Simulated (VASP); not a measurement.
Runs of VASP 6.6.1 on Pb. The structure is that of space group Fd-3m (No. 227), or close to it. The cells are those of the table. This isn't the form of Pb at room conditions, which is fcc.

```csv
cell,gap on the mesh (eV),pressure (GPa)
"a = 4.959 Å, angles 60.0°, 2 atoms",none,-1.2
"a = 4.764 Å, angles 60.0°, 2 atoms",none,2.8
"a = 4.798 Å, angles 60.0°, 2 atoms",none,(a)
"a = 4.896 Å, angles 60.0°, 2 atoms",none,-0.1
"a = 4.927 Å, angles 60.0°, 2 atoms",none,(b)
```

Alike in all rows: task single point; level PBEsol; potentials or basis VASP PAW PBE potentials, release 64 (Pb_d); no spin polarisation; k mesh 6 × 6 × 6; cutoff (eV) 500; smearing fermi-dirac 0.1 eV.

Question: Fill in the values left out.

Answer: (a) 2.0; (b) -0.7.

Caveats: the PAW data sets were made with another functional, which shifts forces and pressure a little; spin-orbit coupling is left out, which moves the levels of the heavy elements.

A k mesh can miss the band edges, and the runs leave out spin-orbit coupling on Pb.

A gap of «none» marks levels without a gap at the run's occupations.

Time and hardware: 5 timed runs behind this (PBEsol single point; inputs of 2 atoms) took 13 to 29 s of wall time each (median 28 s), on one MPI rank of Intel Xeon (Emerald Rapids) or Intel Xeon 8481C. Launch command: `mpirun -np 1 vasp_std > vasp.out`. The hosts were shared, so the times are rough.
